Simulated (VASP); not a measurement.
ZnCd3Se3S, 8 atoms in the cell. The structure is hexagonal, space group P6/mmm (No. 191). The conventional cell has a = 5.695 Å, b = 5.695 Å, c = 6.255 Å, α = 90.00°, β = 90.00°, γ = 120.00°. Within 3.8 Å of Zn (site symmetry 6/mmm) lie 6 Cd at 2.85 Å and 2 S at 3.13 Å. Within 3.8 Å of Cd (site symmetry mmm) lie 4 Cd at 2.85 Å and 2 Zn at 2.85 Å and 2 Se at 3.13 Å. Se (site symmetry mmm) has 4 Se at 2.85 Å and 2 S at 2.85 Å and 2 Cd at 3.13 Å within 3.8 Å. Within 3.8 Å of S (site symmetry 6/mmm) lie 6 Se at 2.85 Å and 2 Zn at 3.13 Å. The cell was generated, and may not be a known phase.

- Program: VASP 6.6.1
- Task: single point
- Functional: PBE
- Potentials or basis: VASP PAW PBE potentials, release 64 (Zn, Cd, Se, S)
- Cutoff: 500 eV
- k mesh: 3 × 3 × 2
- Occupations: gaussian, width 0.15 eV
- Spin: no spin polarisation
- Dipole correction: no
- Further INCAR settings: ALGO = Normal; EDIFF = 1e-06; NBANDS = 46

Potentials or basis: VASP PAW PBE potentials, release 64 (Zn, Cd, Se, S).

Command:

```sh
$ cat potpaw_PBE.64/Zn/POTCAR potpaw_PBE.64/Cd/POTCAR potpaw_PBE.64/Se/POTCAR potpaw_PBE.64/S/POTCAR > POTCAR
$ mpirun -np 1 vasp_std > vasp.out
```

Hardware: 1 thread of Intel Xeon 8481C, with other jobs on the host.

Task: How long does it take, and how much memory?

Result: It took 55 s on 1 thread of Intel Xeon 8481C, with other jobs on the host, peak memory 0.3 GiB. Counts: scf iterations 14, k points 6.
